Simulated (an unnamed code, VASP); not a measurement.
SrO: VASP beside the unnamed code

Contents of INCAR:

```
  PREC = Accurate
  ENCUT = 520
  EDIFF = 1E-6
  ISMEAR = 0
  SIGMA = 0.05
  LREAL = F
  LASPH = T
  NELM = 60
  ALGO = Normal
  ISIF = 2
  LWAVE = F
  LCHARG = F
  GGA = CA
  NBANDS = 24
```

KPOINTS

```
regular mesh
0
Gamma
  9 9 8
```

Contents of POSCAR:

```
SrO
1.0
    0.0000000000     -2.4898975135     -2.4898975134
   -2.4898975135      0.0000000000     -2.4898975134
    2.4898975135      2.4898975135     -4.9797950270
Sr O
2 2
Direct
   -0.0016350892     -0.0016350892     -0.0016350892
    0.4983649108      0.4983649108      0.4983649108
    0.7589547170      0.7589547170      0.7589547170
    0.2589547170      0.2589547170      0.2589547170
```

Input for the unnamed code:

```yaml
crystal:
  lattice:
    - [0.0, -2.4898975135, -2.4898975134]
    - [-2.4898975135, 0.0, -2.4898975134]
    - [2.4898975135, 2.4898975135, -4.979795027]
  atoms:
    - { symbol: Sr, position: [-0.0016350892, -0.0016350892, -0.0016350892] }
    - { symbol: Sr, position: [0.4983649108, 0.4983649108, 0.4983649108] }
    - { symbol: O, position: [0.758954717, 0.758954717, 0.758954717] }
    - { symbol: O, position: [0.258954717, 0.258954717, 0.258954717] }
basis:
  ecutwfc: 520.0
kpoints:
  mp_grid: { grid: [9, 9, 8] }
hamiltonian:
  xc: lda
  pseudopotentials: { kind: paw }
scf:
  occupations: { method: gaussian, width: 0.05 }
output:
  forces: true
  stress: true
  eigenvalues: true
  write_density: true
  write_potential: true
  elf: true
  volumetric_format: npy
```

Change from the starting cell: mode 8 frozen in at -0.091 Å, equal normal strain along x, y and z -0.0167.

Alike in both runs: task single point; functional LDA; k mesh 9 × 9 × 8; occupations gaussian, width 0.05 eV; no spin polarisation.

```csv
,VASP,unnamed code
version,VASP 6.6.1,unnamed code
potentials or method,"VASP PAW LDA potentials, release 64 (Sr_sv, O)","scalar-relativistic, plane waves, PAW"
plane-wave cutoff (eV),520,520
valence electrons in the cell,32,32
```

The unnamed code gave:

* gap on the k mesh at the Fermi level (eV): 3.15
* least direct gap on the mesh (eV): 3.16
* pressure (GPa): 6.3
* traceless stress, the component that is largest in VASP (GPa): 1.27
* rms of the force components (eV/Å): 0.202

Task: Which values does VASP return?

Result: gap on the k mesh at the Fermi level (eV): 3.09; least direct gap on the mesh (eV): 3.10; pressure (GPa): 7.4; traceless stress, the component that is largest in VASP (GPa): 1.34; rms of the force components (eV/Å): 0.216.

LDA's correlation is that of Perdew and Zunger in VASP and of Perdew and Wang (1992) in the unnamed code. Atom by atom the forces differ by 0.014 eV/Å (rms over components).

Time and hardware:

- unnamed code: 71 s of wall time on 1 thread of an Arm Neoverse N1, started by `dft run input.yaml --threads 1 --pin off --max-ram 2048MiB --backend cpu --events-out ev --progress --plain --runs-dir out`.

Each run was timed once on a host shared with other jobs, which can slow it. A time includes anything else that the run computed. The unnamed code was a development build. These times show the scale of the cost.
